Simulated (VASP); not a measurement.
# TeWS in VASP: single point with PBE+D3(BJ)

Aim: the single point of TeWS with PBE+D3(BJ).

All numbers are computed with VASP 6.6.1; they aren't measurements. Logs are shortened: lines on timing, memory, paths and dates and some standing lists are left out, and cuts for length are marked.

**1. The cell of the first run**

The cell holds a slab with vacuum, 3 atoms: a = 3.330 Å, b = 3.330 Å, c = 24.313 Å, α = 90.00°, β = 90.00°, γ = 120.00°.

**2. Single point, PBE+D3(BJ)**

The input, INCAR:

```
ALGO = Normal ; DIPOL = 0.5 0.5 0.258
EDIFF = 1E-6 ; ENCUT = 400
GGA = PE ; GGA_COMPAT = False
IDIPOL = 3 ; ISIF = 2
ISMEAR = 0 ; IVDW = 12
LASPH = True ; LCHARG = True
LDIPOL = True ; LELF = True
LREAL = False ; LVACPOTAV = True
LVHAR = True ; LWAVE = False
NBANDS = 20 ; NELM = 120
NELMDL = -8 ; PREC = Accurate
SIGMA = 0.05
```

The input, KPOINTS:

```
k-points
0
Gamma
  9 9 1
```

The input, POSCAR:

```
TeWS
1.0
    3.3296719393      0.0000000000      0.0000000000
   -1.6648359696      2.8835804857      0.0000000000
    0.0000000000      0.0000000000     24.3129140769
W S Te
1 1 1
Direct
    0.0000000000      0.0000000000      0.2640031862
    0.3333333333      0.6666666667      0.3251957792
    0.3333333333      0.6666666667      0.1850868220
```

Potentials or basis: VASP PAW PBE potentials, release 64 (W_sv, S, Te).

On the command line:

```sh
$ cat potpaw_PBE.64/W_sv/POTCAR potpaw_PBE.64/S/POTCAR potpaw_PBE.64/Te/POTCAR > POTCAR
$ mpirun -np 1 vasp_std > vasp.out
```

OUTCAR:

```text
EDIFF = 1E-6
   ENCUT = 400
   GGA = PE
   ISIF = 2
   ISMEAR = 0
   IVDW = 12
   LASPH = True
   LREAL = False
   NELM = 120
   NELMDL = -8
   PREC = Accurate
 IVDW          = 12

 ion  position               nearest neighbor table
   1  0.000  0.000  0.264-   2 2.43   2 2.43   2 2.43   3 2.72   3 2.72   3 2.72
   2  0.333  0.667  0.325-   1 2.43   1 2.43   1 2.43
   3  0.333  0.667  0.185-   1 2.72   1 2.72   1 2.72

  LATTYP: Found a hexagonal cell.
 ALAT       =     3.3296719393
 C/A-ratio  =     7.3018947572

  Lattice vectors:

 A1 = (   3.3296719393,   0.0000000000,   0.0000000000)
 A2 = (  -1.6648359696,   2.8835804857,   0.0000000000)
 A3 = (   0.0000000000,   0.0000000000,  24.3129140769)

Analysis of symmetry for initial positions (statically):
=====================================================================
 Subroutine PRICEL returns:
 Original cell was already a primitive cell.

 Routine SETGRP: Setting up the symmetry group for a
 hexagonal supercell.

 Subroutine GETGRP returns: Found  6 space group operations
 (whereof  6 operations were pure point group operations)
 out of a pool of 24 trial point group operations.

The static configuration has the point symmetry C_3v.

Analysis of symmetry for dynamics (positions and initial velocities):
=====================================================================
 Subroutine PRICEL returns:
 Original cell was already a primitive cell.

 Routine SETGRP: Setting up the symmetry group for a
 hexagonal supercell.

 Subroutine GETGRP returns: Found  6 space group operations
 (whereof  6 operations were pure point group operations)
 out of a pool of 24 trial point group operations.

The dynamic configuration has the point symmetry C_3v.

 Subroutine INISYM returns: Found  6 space group operations
 (whereof  6 operations are pure point group operations),
 and found     1 'primitive' translations

----------------------------------------------------------------------------------------

                                     Primitive cell

  volume of cell :     233.4375

  direct lattice vectors                    reciprocal lattice vectors
     3.329671939  0.000000000  0.000000000     0.300329888  0.173395542  0.000000000
    -1.664835970  2.883580486  0.000000000     0.000000000  0.346791083  0.000000000
     0.000000000  0.000000000 24.312914077     0.000000000  0.000000000  0.041130405

  length of vectors
     3.329671939  3.329671939 24.312914077     0.346791083  0.346791083  0.041130405

[... 74 lines left out ...]
   NFREE  =      0    steps in history (QN), initial steepest desc. (CG)
   ISIF   =      2    stress and relaxation
   ISYM   =      2    0-nonsym 1-usesym 2-fastsym
   POTIM  = 0.5000    time-step for ionic-motion
   TEBEG  =    0.0;   TEEND  =   0.0 temperature during run
   PSTRESS=    0.0 pullay stress
   NELECT =      26.0000    total number of electrons
   NUPDOWN=      -1.0000    fix difference up-down
   EMIN   =  10.00;   EMAX   =-10.00  energy-range for DOS
   EFERMI =   0.00;   METHOD = LEGACY
   ISMEAR =     0;   SIGMA  =   0.05  broadening in eV -4-tet -1-fermi 0-gaus
   EFERMI_NEDOS =   21; number of points for ismear=-14 and -15
   IALGO  =     38    algorithm
   IMIX   =      4    mixing-type and parameters
     AMIX     =   0.40;   BMIX     =  1.00
     AMIX_MAG =   1.60;   BMIX_MAG =  1.00
  volume/ion in A,a.u.               =      77.81       525.10
  Fermi-wavevector in a.u.,A,eV,Ry     =   0.787667  1.488474  8.441309  0.620419
  Thomas-Fermi vector in A             =   1.892453
   LORBIT       =      0    0 simple, 1 ext, 2 COOP (PROOUT), +10 PAW based schemes
   GGA     = PE    functional components
   LHFCALC =     F    Hartree Fock is set to
   AEXX    =    0.0000 exact exchange contribution
   IVDW    =    12    specifies the selected vdW correction
   LEPSILON=     F    determine dielectric tensor
   LRPA    =     F    only Hartree local field effects (RPA)
 non-spin polarized calculation
 Gauss-broadening in eV      SIGMA  =   0.05
  energy-cutoff  :      400.00
  volume of cell :      233.44
 maximum number of plane-waves:      4303
 NGX is ok and might be reduce to    24
   NGX = 11   NGY = 11   NGZ = 79

 dipolmoment           0.000000      0.000000     -0.000013 electrons x Angstroem

 number of electron      25.9999999 magnetization

 dipolmoment           0.000000      0.000000      0.074186 electrons x Angstroem

 Free energy of the ion-electron system (eV)
  ---------------------------------------------------
  ext. energy  EPLUGINS =         0.00000000
  ---------------------------------------------------
  free energy    TOTEN  =       -21.31688674 eV

  energy without entropy =      -21.31688674  energy(sigma->0) =      -21.31688674

 E-fermi :  -1.2219     XC(G=0):  -3.3776

 val. band max:       -1.5834643677   @ k =   0.0000   0.0000   0.0000
 cond. band min:      -0.1582072322   @ k =   0.3333   0.3333   0.0000
 fundamental gap:      1.4252571355
 Fermi energy:        -1.2219469215

 k-point     1 :       0.0000    0.0000    0.0000
  band No.  band energies     occupation
      1     -75.6186      2.00000
      2     -39.8703      2.00000
      3     -39.7377      2.00000
      4     -39.7377      2.00000
      5     -15.7389      2.00000
      6     -14.3956      2.00000
[... 265 lines left out ...]
     19       4.5062      0.00000
     20       6.9908      0.00000

------------------------ aborting loop because EDIFF is reached ----------------------------------------

 Edisp (eV)   -1.05309

 E8    (eV) :    -0.5028

  FORCE on cell =-STRESS in cart. coord.  units (eV):
  Direction    XX          YY          ZZ          XY          YZ          ZX
  --------------------------------------------------------------------------------------
  -------------------------------------------------------------------------------------
  Total      -0.00143    -0.00143     0.01328    -0.00000    -0.00000     0.00000
  in kB      -0.00981    -0.00981     0.09114    -0.00000    -0.00000     0.00000
  external pressure =        0.02 kB  Pullay stress =        0.00 kB

 VOLUME and BASIS-vectors are now :
 -----------------------------------------------------------------------------
  energy-cutoff  :      400.00
  volume of cell :      233.44
      direct lattice vectors                 reciprocal lattice vectors
     3.329671939  0.000000000  0.000000000     0.300329888  0.173395542  0.000000000
    -1.664835970  2.883580486  0.000000000     0.000000000  0.346791083  0.000000000
     0.000000000  0.000000000 24.312914077     0.000000000  0.000000000  0.041130405

 POSITION                                       TOTAL-FORCE (eV/Angst)
 -----------------------------------------------------------------------------------
      0.00000      0.00000      6.41869         0.000000     -0.000000      0.008932
     -0.00000      1.92239      7.90646        -0.000000      0.000000      0.005937
     -0.00000      1.92239      4.50000        -0.000000      0.000000     -0.014869
 -----------------------------------------------------------------------------------
    total drift:                               -0.000000     -0.000000     -0.000346

  FREE ENERGIE OF THE ION-ELECTRON SYSTEM (eV)
  ---------------------------------------------------
  free  energy   TOTEN  =       -22.3699788821 eV

  energy  without entropy=      -22.3699788821  energy(sigma->0) =      -22.36997888

 vacuum level on the upper side and lower side of the slab         4.153         2.755
```

OSZICAR:

```text
N       E                     dE             d eps       ncg     rms          rms(c)
DAV:   1     0.148724576614E+03    0.14872E+03   -0.11632E+04   584   0.811E+02
DAV:   2    -0.982748380599E+01   -0.15855E+03   -0.15566E+03   640   0.206E+02
DAV:   3    -0.221868699415E+02   -0.12359E+02   -0.12291E+02   692   0.565E+01
[... 18 lines left out ...]
DAV:  22    -0.213168665111E+02   -0.29121E-04   -0.50583E-07   528   0.335E-03    0.416E-03
DAV:  23    -0.213168776034E+02   -0.11092E-04   -0.18861E-07   476   0.171E-03    0.373E-03
DAV:  24    -0.213168847954E+02   -0.71920E-05   -0.20662E-07   448   0.270E-03    0.150E-03
DAV:  25    -0.213168861142E+02   -0.13188E-05   -0.25453E-08   416   0.752E-04    0.136E-03
DAV:  26    -0.213168867357E+02   -0.62153E-06   -0.91806E-09   352   0.553E-04
   1 F= -.22369979E+02 E0= -.22369979E+02  d E =-.688473E-26
```

Wall time 3.4 min (1 thread of AMD EPYC 7R13, shared host); peak memory 0.27 GiB.

What came out:

| Item | Value |
| --- | --- |
| Free energy | -22.3700 eV |
| Largest force | 0.015 eV/Å |
| Band gap on the k mesh | 1.43 eV, indirect (least direct gap 1.67 eV) |
| Dispersion energy per atom | -0.351 eV |

Forces on the atoms (eV/Å):
```
W    0.000  0.000  0.009
S    0.000  0.000  0.006
Te   0.000  0.000 -0.015
```

Levels at points of the mesh, in eV from the valence-band top:
```tsv
k point	band 11	band 12	band 13	band 14	band 15	band 16
(0.00, 0.00, 0.00)	-0.83	-0.83	0.00	2.76	2.76	3.62
```

Caveat: spin-orbit coupling is left out, which moves the levels of the heavy elements.
